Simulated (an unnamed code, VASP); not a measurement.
# Si16B: VASP beside the unnamed code

```
Si B
1.0
     0.00000    5.43000    5.43000
     5.43000    0.00000    5.43000
     5.43000    5.43000    0.00000
Si B
16 1
Cartesian
  0.0000 0.0000 0.0000
  1.3575 1.3575 1.3575
  2.7150 2.7150 0.0000
  4.0725 4.0725 1.3575
  2.7150 0.0000 2.7150
  4.0725 1.3575 4.0725
  5.4300 2.7150 2.7150
  6.7875 4.0725 4.0725
  0.0000 2.7150 2.7150
  1.3575 4.0725 4.0725
  2.7150 5.4300 2.7150
  4.0725 6.7875 4.0725
  2.7150 2.7150 5.4300
  4.0725 4.0725 6.7875
  5.4300 5.4300 5.4300
  6.7875 6.7875 6.7875
  6.8323 6.8554 9.5129
```

Alike in both runs: task relaxation of the atoms; functional PBEsol; k mesh 2 × 2 × 2; occupations gaussian, width 0.02 eV; collinear spin.

|  | VASP | unnamed code |
| --- | --- | --- |
| version | VASP 6.6.1 | unnamed code |
| potentials or method | VASP PAW PBE potentials, release 64 (Si, B) | scalar-relativistic, plane waves, PAW |
| plane-wave cutoff (eV) | 520 | 420 |
| valence electrons in the cell | 67 | 67 |

```csv
,VASP,unnamed code,unnamed code less VASP
net moment per atom (μB),0.00,0.00,0.000
```

VASP's potentials were made for PBE, not for PBEsol, and the unnamed code warns of the same on its side. The unnamed code's warnings: filled band counts differ across k points, seeded moment not kept.

The k mesh is coarse, so the values compare programs but aren't converged.

How long it took:

|  | VASP | unnamed code |
| --- | --- | --- |
| wall time | not given | 35 s |
| run on | 4 cores (one MPI rank each) | 2 threads |
| processor | Intel Xeon Platinum 8488C (Sapphire Rapids) | Arm Neoverse V1 |
| launch command | `mpirun -np 4 vasp_std > vasp.out` | `dft run input.yaml --threads 2 --pin off --max-ram 5120MiB --backend cpu --events-out ev --progress --plain --runs-dir out` |

Each time is that of a single run on a shared host, so it is rough. The unnamed code's time covers its whole relaxation, of 4 steps. The unnamed code was a development build. These times show the scale of the cost.
